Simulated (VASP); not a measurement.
# Al2Cu in VASP: further runs

Al2Cu is run at these levels: LDA; tasks: single point.

All numbers are computed with VASP 6.6.1; they aren't measurements. Logs are shortened: lines on timing, memory, paths and dates and some standing lists are left out, and cuts for length are marked.

**1. The cell of the first run**

It takes space group C2/m (No. 12, monoclinic). Conventional cell: a = 4.784 Å, b = 8.391 Å, c = 4.829 Å, α = 90.00°, β = 119.69°, γ = 90.00°. Al (site symmetry 2) has 4 Cu at 2.50 to 2.57 Å and 11 Al at 2.68 to 3.16 Å within 3.3 Å. Within 3.3 Å of Al (site symmetry m) lie 4 Cu at 2.47 to 2.60 Å and 11 Al at 2.68 to 3.16 Å. Within 3.2 Å of Cu (site symmetry 2) lie 2 Cu at 2.40 Å and 8 Al at 2.47 to 2.60 Å.

**2. Single point, LDA (atoms displaced along several vibrational modes)**

File INCAR:

```
PREC     = Accurate       # precision mode
ENCUT    = 520            # plane-wave cutoff, eV
EDIFF    = 1E-7           # SCF threshold, eV
ISMEAR   = 0              # smearing method
SIGMA    = 0.15           # smearing width, eV
LREAL    = F              # projectors in reciprocal space
LASPH    = T              # aspherical terms in the spheres
NELM     = 80             # most SCF steps
ALGO     = Fast           # electronic algorithm
ISIF     = 2              # what is computed and relaxed
LWAVE    = F              # write WAVECAR
LCHARG   = T              # write CHGCAR
LELF     = T              # ELF
LVHAR    = T            
NBANDS   = 26             # bands
```

File KPOINTS:

```
regular mesh
0
Gamma
  10 10 10
```

File POSCAR:

```
Al2Cu
1.0
   -2.9667541119      2.9667541119      2.3917784768
    2.9667541119     -2.9667541119      2.3917784768
    2.9667541119      2.9667541119     -2.3917784768
Al Cu
4 2
Direct
    0.1595544424      0.6595544424      0.8191077933
    0.6702755263      0.8511677329      0.5000000000
    0.8404455576      0.3404455576      0.1808922067
    0.3297244737      0.1488322671      0.5000000000
    0.7372594511      0.7372581540     -0.0254823949
    0.2627405489      0.2627418460      0.0254823949
```

Potentials or basis: VASP PAW LDA potentials, release 64 (Al, Cu).

Run with:

```bash
> cat potpaw_LDA.64/Al/POTCAR potpaw_LDA.64/Cu/POTCAR > POTCAR
> mpirun -np 1 vasp_std > vasp.out
```

OUTCAR:

```text
PREC = Accurate
   ENCUT = 520
   EDIFF = 1E-7
   ISMEAR = 0
   LREAL = F
   LASPH = T
   NELM = 80
   ISIF = 2

 ion  position               nearest neighbor table
   1  0.160  0.660  0.819-   5 2.50   5 2.50   6 2.57   6 2.57   3 2.68   3 2.83   3 2.83   4 3.01
                             2 3.01   2 3.09   4 3.09   2 3.16   2 3.16   4 3.16   4 3.16
   2  0.670  0.851  0.500-   6 2.47   5 2.47   6 2.60   5 2.60   4 2.68   4 2.75   4 2.92   3 3.01
                             1 3.01   1 3.09   3 3.09   1 3.16   1 3.16   3 3.16   3 3.16
   3  0.840  0.340  0.181-   6 2.50   6 2.50   5 2.57   5 2.57   1 2.68   1 2.83   1 2.83   2 3.01
                             4 3.01   4 3.09   2 3.09   4 3.16   4 3.16   2 3.16   2 3.16
   4  0.330  0.149  0.500-   5 2.47   6 2.47   5 2.60   6 2.60   2 2.68   2 2.75   2 2.92   1 3.01
                             3 3.01   3 3.09   1 3.09   3 3.16   3 3.16   1 3.16   1 3.16
   5  0.737  0.737  0.975-   6 2.40   6 2.40   4 2.47   2 2.47   1 2.50   1 2.50   3 2.57   3 2.57
                             4 2.60   2 2.60
   6  0.263  0.263  0.025-   5 2.40   5 2.40   2 2.47   4 2.47   3 2.50   3 2.50   1 2.57   1 2.57
                             2 2.60   4 2.60

  LATTYP: Found a body centered tetragonal cell.
 ALAT       =     5.9335082238
 C/A-ratio  =     0.8061937008

  Lattice vectors:

 A1 = (  -2.9667541119,   2.9667541119,   2.3917784768)
 A2 = (   2.9667541119,  -2.9667541119,   2.3917784768)
 A3 = (   2.9667541119,   2.9667541119,  -2.3917784768)

Analysis of symmetry for initial positions (statically):
=====================================================================
 Subroutine PRICEL returns:
 Original cell was already a primitive cell.

 Routine SETGRP: Setting up the symmetry group for a
 body centered tetragonal supercell.

 Subroutine GETGRP returns: Found  4 space group operations
 (whereof  2 operations were pure point group operations)
 out of a pool of 16 trial point group operations.

The static configuration has the point symmetry S_2 .
 The point group associated with its full space group is C_2h.

Analysis of symmetry for dynamics (positions and initial velocities):
=====================================================================
 Subroutine PRICEL returns:
 Original cell was already a primitive cell.

 Routine SETGRP: Setting up the symmetry group for a
 body centered tetragonal supercell.

 Subroutine GETGRP returns: Found  4 space group operations
 (whereof  2 operations were pure point group operations)
 out of a pool of 16 trial point group operations.

The dynamic configuration has the point symmetry S_2 .
 The point group associated with its full space group is C_2h.

 Subroutine INISYM returns: Found  4 space group operations
 (whereof  2 operations are pure point group operations),
 and found     1 'primitive' translations

----------------------------------------------------------------------------------------

                                     Primitive cell

  volume of cell :      84.2062

  direct lattice vectors                    reciprocal lattice vectors
    -2.966754112  2.966754112  2.391778477     0.000000000  0.168534358  0.209049460
     2.966754112 -2.966754112  2.391778477     0.168534358  0.000000000  0.209049460
     2.966754112  2.966754112 -2.391778477     0.168534358  0.168534358  0.000000000

  length of vectors
     4.829478668  4.829478668  4.829478668     0.268524686  0.268524686  0.238343575

  position of ions in fractional coordinates (direct lattice)
     0.159554442  0.659554442  0.819107793
     0.670275526  0.851167733  0.500000000
     0.840445558  0.340445558  0.180892207
     0.329724474  0.148832267  0.500000000
     0.737259451  0.737258154  0.974517605
     0.262740549  0.262741846  0.025482395

  ion indices of the primitive-cell ions
   primitive index   ion index
                 1           1
                 2           2
                 3           3
                 4           4
                 5           5
                 6           6

----------------------------------------------------------------------------------------

 KPOINTS: regular mesh

Automatic generation of k-mesh.
 Grid dimensions read from file:
 generate k-points for:   10   10   10

 Generating k-lattice:

  Cartesian coordinates                     Fractional coordinates (reciprocal lattice)
     0.000000000  0.016853436  0.020904946     0.100000000  0.000000000  0.000000000
     0.016853436  0.000000000  0.020904946     0.000000000  0.100000000  0.000000000
     0.016853436  0.016853436  0.000000000     0.000000000  0.000000000  0.100000000

  Length of vectors
     0.026852469  0.026852469  0.023834358

  Shift w.r.t. Gamma in fractional coordinates (k-lattice)
     0.000000000  0.000000000  0.000000000

 Subroutine IBZKPT returns following result:
 ===========================================

 Found    282 irreducible k-points:

 Following reciprocal coordinates:
            Coordinates               Weight
  0.000000  0.000000  0.000000      1.000000
  0.100000  0.000000  0.000000      4.000000
  0.000000  0.100000 -0.100000      4.000000
  0.200000  0.000000  0.000000      4.000000
  0.000000  0.200000 -0.200000      4.000000
  0.300000  0.000000  0.000000      4.000000
[... 16 lines left out ...]
  0.400000  0.100000 -0.000000      4.000000
  0.500000 -0.000000 -0.400000      4.000000
 [... further k-points ...]
   k-points           NKPTS =    282   k-points in BZ     NKDIM =    282   number of bands    NBANDS=     26
   number of dos      NEDOS =    301   number of ions     NIONS =      6
   total plane-waves  NPLWV =  46656
   dimension x,y,z NGX =    36 NGY =   36 NGZ =   36
   dimension x,y,z NGXF=    72 NGYF=   72 NGZF=   72
   ions per type =               4   2
   NGX,Y,Z   is equivalent  to a cutoff of  12.39, 12.39, 12.39 a.u.
   NGXF,Y,Z  is equivalent  to a cutoff of  24.78, 24.78, 24.78 a.u.
 SYSTEM =  unknown system
   PREC   = accura    normal or accurate (medium, high low for compatibility)
   ISTART =      0    job   : 0-new  1-cont  2-samecut
   ICHARG =      2    charge: 1-file 2-atom 10-const
   ISPIN  =      1    spin polarized calculation?
   LNONCOLLINEAR =      F non collinear calculations
   LSORBIT =      F    spin-orbit coupling
   LASPH  =      T    aspherical Exc in radial PAW
   ENCUT  =  520.0 eV  38.22 Ry    6.18 a.u.   8.98  8.98  8.98*2*pi/ulx,y,z
   NELM   =     80;   NELMIN=  2; NELMDL= -5     # of ELM steps
   EDIFF  = 0.1E-06   stopping-criterion for ELM
   LREAL  =      F    real-space projection
   EDIFFG = 0.1E-05   stopping-criterion for IOM
   NSW    =      0    number of steps for IOM
   IBRION =     -1    ionic relax: 0-MD 1-quasi-New 2-CG
   NFREE  =      0    steps in history (QN), initial steepest desc. (CG)
   ISIF   =      2    stress and relaxation
   ISYM   =      2    0-nonsym 1-usesym 2-fastsym
   POTIM  = 0.5000    time-step for ionic-motion
   TEBEG  =    0.0;   TEEND  =   0.0 temperature during run
   PSTRESS=    0.0 pullay stress
   NELECT =      34.0000    total number of electrons
   NUPDOWN=      -1.0000    fix difference up-down
   EMIN   =  10.00;   EMAX   =-10.00  energy-range for DOS
   EFERMI =   0.00;   METHOD = LEGACY
   ISMEAR =     0;   SIGMA  =   0.15  broadening in eV -4-tet -1-fermi 0-gaus
   EFERMI_NEDOS =   21; number of points for ismear=-14 and -15
   IALGO  =     68    algorithm
   IMIX   =      4    mixing-type and parameters
     AMIX     =   0.40;   BMIX     =  1.00
     AMIX_MAG =   1.60;   BMIX_MAG =  1.00
  volume/ion in A,a.u.               =      14.03        94.71
  Fermi-wavevector in a.u.,A,eV,Ry     =   1.210003  2.286574 19.920389  1.464107
  Thomas-Fermi vector in A             =   2.345563
   LORBIT       =      0    0 simple, 1 ext, 2 COOP (PROOUT), +10 PAW based schemes
   GGA     = CA    functional components
   LHFCALC =     F    Hartree Fock is set to
   AEXX    =    0.0000 exact exchange contribution
   IVDW    =     0    specifies the selected vdW correction
   LEPSILON=     F    determine dielectric tensor
   LRPA    =     F    only Hartree local field effects (RPA)
 non-spin polarized calculation
 RMM-DIIS sequential band-by-band and
 Gauss-broadening in eV      SIGMA  =   0.15
  energy-cutoff  :      520.00
  volume of cell :       84.21
 maximum number of plane-waves:      2289
   NGX = 17   NGY = 17   NGZ = 17

 number of electron      34.0000034 magnetization

 Free energy of the ion-electron system (eV)
  ---------------------------------------------------
  ext. energy  EPLUGINS =         0.00000000
  ---------------------------------------------------
  free energy    TOTEN  =       -27.23388284 eV

  energy without entropy =      -27.21370016  energy(sigma->0) =      -27.22379150

 E-fermi :   8.4276     XC(G=0): -11.3156

 val. band max:        8.4239592376   @ k =   0.3000   0.2000   0.2000
 cond. band min:       8.4398871540   @ k =  -0.3000  -0.2000   0.2000
 fundamental gap:      0.0159279164
 Fermi energy:         8.4276250295

 k-point     1 :       0.0000    0.0000    0.0000
  band No.  band energies     occupation
      1      -2.7131      2.00000
      2       2.8027      2.00000
      3       2.9828      2.00000
      4       3.0003      2.00000
      5       3.0251      2.00000
      6       3.9478      2.00000
[... 18 lines left out ...]
     25      13.9342      0.00000
     26      14.4938      0.00000

 k-point     2 :       0.1000    0.0000    0.0000
  band No.  band energies     occupation
      1      -2.6045      2.00000
      2       2.7952      2.00000
      3       2.9572      2.00000
      4       2.9741      2.00000
      5       3.0814      2.00000
      6       3.9323      2.00000
[... 18 lines left out ...]
     25      14.0445      0.00000
[... 608 lines left out ...]
     25      15.0873      0.00000
     26      15.6461      0.00000

 k-point    24 :       0.5000   -0.0000   -0.4000
  band No.  band energies     occupation
      1      -0.3974      2.00000
      2       0.3942      2.00000
      3       2.4067      2.00000
      4       2.8575      2.00000
      5       3.3952      2.00000
      6       3.6107      2.00000
[... 18 lines left out ...]
     25      15.0700      0.00000
     26      15.6702      0.00000

 [... further k-points ...]

------------------------ aborting loop because EDIFF is reached ----------------------------------------

  FORCE on cell =-STRESS in cart. coord.  units (eV):
  Direction    XX          YY          ZZ          XY          YZ          ZX
  --------------------------------------------------------------------------------------
  -------------------------------------------------------------------------------------
  Total        0.3619623      0.3619623      0.1945198      0.0552268      0.3696857     -0.3696857
  in kB        6.8869960      6.8869960      3.7010957      1.0507918      7.0339482     -7.0339487
  external PRESSURE =       5.8250292 kB  Pullay stress =       0.0000000 kB

 VOLUME and BASIS-vectors are now :
 -----------------------------------------------------------------------------
  energy-cutoff  :      520.00
  volume of cell :       84.21
      direct lattice vectors                 reciprocal lattice vectors
    -2.966754112  2.966754112  2.391778477     0.000000000  0.168534358  0.209049460
     2.966754112 -2.966754112  2.391778477     0.168534358  0.000000000  0.209049460
     2.966754112  2.966754112 -2.391778477     0.168534358  0.168534358  0.000000000

 POSITION                                       TOTAL-FORCE (eV/Angst)
 -----------------------------------------------------------------------------------
      3.91347      0.94671      0.00000         0.006727      0.006727      0.000000
      2.02004      0.94671      2.44307         0.029381     -0.029381     -0.102452
     -0.94671      2.02004      2.39178        -0.006727     -0.006727      0.000000
      0.94671      2.02004     -0.05129        -0.029381      0.029381      0.102452
      2.89115      2.89116      1.19589         0.392786      0.392786      0.000000
      0.07560      0.07560      1.19589        -0.392786     -0.392786     -0.000000
 -----------------------------------------------------------------------------------
    total drift:                               -0.000942      0.001922     -0.000022

  FREE ENERGIE OF THE ION-ELECTRON SYSTEM (eV)
  ---------------------------------------------------
  free  energy   TOTEN  =       -27.2338828354 eV

  energy  without entropy=      -27.2137001610  energy(sigma->0) =      -27.22379150
```

Run time: 5.4 min. Hardware: 1 thread of Intel Xeon 6975P-C (Granite Rapids), shared host; peak memory 0.56 GiB.

What came out:

| Item | Value |
| --- | --- |
| Free energy | -27.2339 eV |
| Pressure | 0.6 GPa |
| Largest force | 0.555 eV/Å |
| Band gap on the k mesh | zero (bands 17 and 18 overlap by 4.49 eV) |

Forces on the atoms (eV/Å):
```
Al   0.007  0.007  0.000
Al   0.029 -0.029 -0.102
Al  -0.007 -0.007  0.000
Al  -0.029  0.029  0.102
Cu   0.393  0.393  0.000
Cu  -0.393 -0.393  0.000
```

Caveat: the cell differs from its parent crystal (atoms displaced along several vibrational modes).

**3. Single point, LDA (atoms displaced along several vibrational modes)**

File INCAR:

```
ALGO = Fast
EDIFF = 1E-7
ENCUT = 520
ISIF = 2
ISMEAR = 0
LASPH = T
LCHARG = F
LREAL = F
LWAVE = F
NBANDS = 26
NELM = 60
PREC = Accurate
SIGMA = 0.15
```

File KPOINTS:

```
k-points
0
Gamma
  10 10 10
```

File POSCAR:

```
Al2Cu
1.0
   -2.9667541119      2.9667541119      2.3917784768
    2.9667541119     -2.9667541119      2.3917784768
    2.9667541119      2.9667541119     -2.3917784768
Al Cu
4 2
Direct
    0.1631285008      0.6631285008      0.8191077933
    0.6738492209      0.8547414275      0.5000000000
    0.8368714992      0.3368714992      0.1808922067
    0.3261507791      0.1452585725      0.5000000000
    0.7372598834      0.7287640224     -0.0339760942
    0.2627401166      0.2712359776      0.0339760942
```

Potentials or basis: VASP PAW LDA potentials, release 64 (Al, Cu).

Run with:

```bash
> cat potpaw_LDA.64/Al/POTCAR potpaw_LDA.64/Cu/POTCAR > POTCAR
> mpirun -np 1 vasp_std > vasp.out
```

Run time: 9.4 min. Hardware: 1 thread of Intel Xeon 6975P-C (Granite Rapids), shared host; peak memory 0.89 GiB.

It converged, with:

| Quantity | Value |
| --- | --- |
| Free energy | -27.1761 eV |
| Pressure | 0.8 GPa |
| Largest force | 0.770 eV/Å |
| Band gap on the k mesh | zero (bands 17 and 18 overlap by 4.51 eV) |

Forces in eV/Å, atoms in the order of the input:
```
Al  -0.011  0.034 -0.034
Al   0.072 -0.027 -0.133
Al   0.011 -0.034  0.034
Al  -0.072  0.027  0.133
Cu   0.661  0.395  0.000
Cu  -0.661 -0.395  0.000
```

Stress tensor (GPa, compression positive):
```
 1.13  0.16 -0.68
 0.16  0.84  1.20
-0.68  1.20  0.48
```

Levels at points of the mesh, in eV from the Fermi level:
| k point | band 15 | band 16 | band 17 | band 18 | band 19 | band 20 |
| --- | --- | --- | --- | --- | --- | --- |
| (0.00, 0.00, 0.00) | -1.42 | -1.31 | -1.27 | -0.84 | -0.19 | 0.05 |
| (0.50, 0.00, 0.00) | -2.74 | -2.68 | 0.12 | 0.41 | 3.90 | 4.24 |
| (0.50, 0.00, 0.50) | -2.77 | -2.67 | 0.01 | 0.49 | 3.85 | 4.20 |
| (0.00, 0.50, 0.50) | -2.73 | -2.68 | 0.08 | 0.38 | 3.94 | 4.28 |
| (0.00, 0.50, 0.00) | -2.75 | -2.67 | -0.01 | 0.48 | 3.89 | 4.14 |
| (0.50, 0.50, 0.00) | -1.45 | -1.28 | -0.86 | -0.72 | 0.82 | 1.26 |
| (0.00, 0.00, 0.50) | -1.50 | -1.29 | -0.91 | -0.74 | 0.83 | 1.33 |
| (0.50, 0.50, 0.50) | -3.47 | -1.99 | 2.70 | 3.00 | 3.04 | 3.36 |

Caveat: the cell differs from its parent crystal (atoms displaced along several vibrational modes).
